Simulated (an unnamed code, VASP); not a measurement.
WSe2 in VASP and in the unnamed code

```xyz
3
Lattice="2.9893 0.0000 0.0000 -1.4946 3.1567 0.0000 0.0000 0.0000 6.8424" Properties=species:S:1:pos:R:3 pbc="T T T"
W     0.0000    0.0000    0.0000
Se    0.0000    2.1045    1.6460
Se    0.0000    2.1045    5.1964
```

Change from the starting cell: strain +e along x and -e along y -0.1000, strain +e along z and -e/2 along x and y -0.0233.

Alike in both runs: task single point; functional PBE; dispersion D3(BJ); k mesh 9 × 9 × 4; occupations gaussian, width 0.05 eV; no spin polarisation.

|  | VASP | unnamed code |
| --- | --- | --- |
| version | VASP 6.6.1 | unnamed code |
| potentials or method | VASP PAW PBE potentials, release 64 (W_sv, Se) | scalar-relativistic, plane waves, PAW |
| plane-wave cutoff (eV) | 520 | 420 |
| valence electrons in the cell | 26 | 46 |

The unnamed code gave:

- gap on the k mesh at the Fermi level (eV): 0.94
- least direct gap on the mesh (eV): 1.29
- pressure (GPa): 5.1
- traceless stress, the component that is largest in VASP (GPa): 17.08
- rms of the force components (eV/Å): 0.530

Problem. What did VASP give for the same quantities?

Solution. gap on the k mesh at the Fermi level (eV): 0.94; least direct gap on the mesh (eV): 1.29; pressure (GPa): 5.4; traceless stress, the component that is largest in VASP (GPa): 17.09; rms of the force components (eV/Å): 0.550.

Atom by atom the forces differ by 0.026 eV/Å (rms over components). VASP's potentials hold 26 valence electrons a cell and the unnamed code's 46, so a difference there can come from the potentials and not from the codes.

Neither program's run includes spin-orbit coupling.

How long it took:

- unnamed code: 25 s of wall time on 1 thread of an Arm Neoverse N1, started by `dft run input.yaml --threads 1 --pin off --max-ram 2048MiB --backend cpu --events-out ev --progress --plain --runs-dir out`.

Each run was timed once on a shared host, so it is rough. A time includes anything else that the run computed. The unnamed code was a development build. These times show the scale of the cost.
